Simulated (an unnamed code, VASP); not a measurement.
# Two plane-wave programs on Ag

The input INCAR:

```
  PREC = Accurate
  ENCUT = 520
  EDIFF = 1E-6
  ISMEAR = -1
  SIGMA = 0.1
  LREAL = F
  LASPH = T
  NELM = 100
  ALGO = Normal
  ISIF = 2
  LWAVE = F
  LCHARG = F
  GGA = CA
  NBANDS = 12
```

The input KPOINTS:

```
regular mesh
0
Gamma
  20 20 20
```

The input POSCAR:

```
Ag
1.0
    0.0000000000      1.9996579419      1.9996579419
    1.9996579419      0.0000000000      1.9996579419
    1.9996579419      1.9996579419      0.0000000000
Ag
1
Direct
    0.0000000000      0.0000000000      0.0000000000
```

Input for the unnamed code:

```yaml
crystal:
  lattice:
    - [0.0, 1.9996579419, 1.9996579419]
    - [1.9996579419, 0.0, 1.9996579419]
    - [1.9996579419, 1.9996579419, 0.0]
  atoms:
    - { symbol: Ag, position: [0.0, 0.0, 0.0] }
hamiltonian:
  xc: lda
  pseudopotentials:
    kind: paw
    paw:
      Ag: "pseudopotentials/Ag.paw"
basis:
  ecutwfc: 420
  fft_grid_basis: typed
kpoints:
  mp_grid: { grid: [20, 20, 20], shift: [0, 0, 0] }
magnetization:
  spin_polarized: false
scf:
  occupations: { method: fermi_dirac, width: 0.1 }
  lower_state_search: "off"
output:
  stress: true
  write_density: true
  write_potential: true
  elf: true
  volumetric_format: npy
```

Alike in both runs: task single point; functional LDA; k mesh 20 × 20 × 20; occupations fermi-dirac, width 0.1 eV; no spin polarisation.

|  | VASP | unnamed code |
| --- | --- | --- |
| version | VASP 6.6.1 | unnamed code |
| potentials or method | VASP PAW LDA potentials, release 64 (Ag), cutoff 520 eV | plane waves (420 eV) with PAW, scalar-relativistic |
| valence electrons in the cell | 11 | 19 |

The unnamed code gave:

```
pressure (GPa) : 0.2
```

Question: What did VASP give for the same quantities?

Answer: Pressure (GPa): 0.4.

LDA's correlation is that of Perdew and Zunger in VASP and of Perdew and Wang (1992) in the unnamed code. VASP's potentials hold 11 valence electrons a cell and the unnamed code's 19, so a difference there can come from the potentials and not from the codes.

How long it took:

- unnamed code: 1.7 s of wall time on 2 threads of an Intel Xeon 6975P-C (Granite Rapids), started by `dft run input.yaml --threads 2 --pin off --max-ram 5120MiB --backend cpu --events-out ev --progress --plain --runs-dir out`.

Each time is that of a single run on a host shared with other jobs, which can slow it. A run may also have computed things that aren't shown. The unnamed code was a development build. These times show the scale of the cost.
